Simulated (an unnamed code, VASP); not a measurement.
# Two plane-wave programs on Zn

The input POSCAR:

```
Zn
1.0
    2.6647980532      0.0000000000      0.0000000000
   -1.3323990266      2.3077828100      0.0000000000
    0.0000000000      0.0000000000      4.9467000000
Zn
2
Direct
    0.3333333333      0.6666666667      0.2500000000
    0.6666666667      0.3333333333      0.7500000000
```

Contents of INCAR.step1:

```
SYSTEM = Zn
PREC = Accurate
ENCUT = 600
ISMEAR = 0
SIGMA = 0.1
LREAL = .False.
LASPH = .True.
NELM = 80
GGA = PE
ALGO = Normal
EDIFF = 1E-4
LWAVE = .True.
LCHARG = .False.
```

INCAR.step2

```
SYSTEM = Zn
PREC = Accurate
ENCUT = 600
EDIFF = 1E-6
ISMEAR = 0
SIGMA = 0.1
LREAL = .False.
LASPH = .True.
NELM = 80
ALGO = Normal
ISIF = 3
LWAVE = .False.
LCHARG = .False.
METAGGA = R2SCAN
LMIXTAU = .True.
IBRION = 2
NSW = 100
EDIFFG = -0.005
ISTART = 1
```

KPOINTS

```
Automatic mesh
0
Gamma
  18 18 8
  0 0 0
```

Input for the unnamed code:

```yaml
crystal:
  lattice:
    - [2.6647980532, 0.0, 0.0]
    - [-1.3323990266, 2.30778281, 0.0]
    - [0.0, 0.0, 4.9467]
  atoms:
    - { symbol: Zn, position: [0.3333333333, 0.6666666667, 0.25] }
    - { symbol: Zn, position: [0.6666666667, 0.3333333333, 0.75] }
basis:
  ecutwfc: 500
kpoints:
  mp_grid: { grid: [18, 18, 8] }
hamiltonian:
  xc: r2scan
scf:
  occupations: { method: gaussian, width: 0.1 }
output:
  forces: true
  stress: true
  eigenvalues: true
relax:
  adjacent_minimum: "off"
  f_tol: 0.005
  max_steps: 80
  cell: { stress_tol: 0.05 }
```

Alike in both runs: task relaxation of cell and atoms; functional r2SCAN; k mesh 18 × 18 × 8; occupations gaussian, width 0.1 eV; no spin polarisation.

```csv
,VASP,unnamed code
version,VASP 6.6.1,unnamed code
potentials or method,"VASP PAW PBE potentials, release 64 (Zn)","scalar-relativistic, plane waves, PAW"
plane-wave cutoff (eV),600,500
valence electrons in the cell,24,24
```

|  | VASP | unnamed code | unnamed code less VASP |
| --- | --- | --- | --- |
| gap on the k mesh at the Fermi level, each at its own relaxed structure (eV) | none | none | - |
| relaxed volume (Å³/atom) | 14.59 | 14.56 | -0.034 |
| relaxed length of the cell vector where the two differ most in proportion (Å) | 2.599 | 2.595 | -0.0036 |

VASP's potentials were made for PBE, not for r2SCAN. A gap of «none» marks a metal or a gap that the smearing closes.

Run times:

|  | unnamed code | VASP |
| --- | --- | --- |
| wall time | 86 s | not given |
| run on | 1 thread | 1 core |
| processor | Arm Neoverse V1 | Intel Xeon 8259CL |
| launch command | `dft run input.yaml --threads 1 --pin off --max-ram 2560MiB --backend cpu --events-out ev --progress --plain --runs-dir out` | `mpirun -np 1 vasp_std > vasp.out` |

Each time is that of a single run on a host shared with other jobs, which can slow it. The unnamed code's time covers its whole relaxation, of 7 steps. The unnamed code was a development build.
